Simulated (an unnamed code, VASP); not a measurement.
## SnO in VASP and in the unnamed code

INCAR

```
ALGO = Normal
EDIFF = 1E-6
ENCUT = 1340
GGA = PE
GGA_COMPAT = False
ISIF = 2
ISMEAR = -1
LASPH = True
LCHARG = False
LREAL = False
LWAVE = False
NBANDS = 28
NELM = 120
PREC = Accurate
SIGMA = 0.02
```

Contents of KPOINTS:

```
k-points
0
Gamma
  8 4 6
```

Contents of POSCAR:

```
SnO
1.0
    3.4392031775      0.0000000000      0.0000000000
    0.0000000000      5.7577049671      0.0000000000
    0.0000000000      0.0000000000      4.0008070933
Sn O
2 2
Direct
    0.0000000000      0.2265434688      0.5079087085
    0.5000000000      0.7734565312      0.0079087085
    0.0000000000      0.8985775737      0.7420922915
    0.5000000000      0.1014224263      0.2420922915
```

Input for the unnamed code:

```yaml
crystal:
  lattice:
    - [3.4392031775, 0.0, 0.0]
    - [0.0, 5.7577049671, 0.0]
    - [0.0, 0.0, 4.0008070933]
  atoms:
    - { symbol: Sn, position: [0.0, 0.2265434688, 0.5079087085] }
    - { symbol: Sn, position: [0.5, 0.7734565312, 0.0079087085] }
    - { symbol: O, position: [0.0, 0.8985775737, 0.7420922915] }
    - { symbol: O, position: [0.5, 0.1014224263, 0.2420922915] }
kpoints:
  mp_grid: { grid: [8, 4, 6] }
  band_path:
    path:
      - [0.0, 0.0, 0.0]
      - [0.5, 0.0, 0.0]
      - [0.5, 0.5, 0.0]
      - [0.0, 0.5, 0.0]
      - [0.0, 0.0, 0.5]
      - [0.5, 0.0, 0.5]
      - [0.5, 0.5, 0.5]
      - [0.0, 0.5, 0.5]
      - [0.390625, -0.5, 0.0]
    npoints: 1
hamiltonian:
  xc: pbe
scf:
  occupations: { method: fermi_dirac, width: 0.02 }
  n_extra_bands: 5
output:
  forces: true
  stress: true
  eigenvalues: true
```

Change from the starting cell: uniaxial_x strain +4.1%.

Alike in both runs: task single point; functional PBE; k mesh 8 × 4 × 6; occupations fermi-dirac, width 0.02 eV; no spin polarisation.

|  | VASP | unnamed code |
| --- | --- | --- |
| version | VASP 6.6.1 | unnamed code |
| potentials or method | VASP PAW PBE potentials, release 64 (Sn_d, O_h) | plane waves, PAW |
| plane-wave cutoff (eV) | 1340 | 420 |
| valence electrons in the cell | 40 | 40 |

|  | VASP | unnamed code | unnamed code less VASP |
| --- | --- | --- | --- |
| gap on the k mesh at the Fermi level (eV) | 1.42 | 1.43 | +0.009 |
| pressure (GPa) | 3.0 | 2.8 | -0.17 |
| traceless stress, the component that is largest in VASP (GPa) | -1.32 | -1.37 | -0.044 |
| rms of the force components (eV/Å) | 0.252 | 0.220 | -0.0320 |

Atom by atom the forces differ by 0.033 eV/Å (rms over components).

Cost of the runs:

|  | VASP | unnamed code |
| --- | --- | --- |
| wall time | not given | 3.2 s |
| run on | 1 core | 4 threads |
| processor | AMD EPYC 7R13 (Zen 3) | Intel Xeon Platinum 8375C (Ice Lake) |
| launch command | `mpirun -np 1 vasp_std > vasp.out` | `dft run input.yaml --threads 4 --pin off --max-ram 4608MiB --backend cpu --events-out ev --progress --plain --runs-dir out` |

Each time is that of a single run on a host shared with other jobs, which can slow it. A run may also have computed things that aren't shown. The unnamed code was a development build. These times show the scale of the cost.
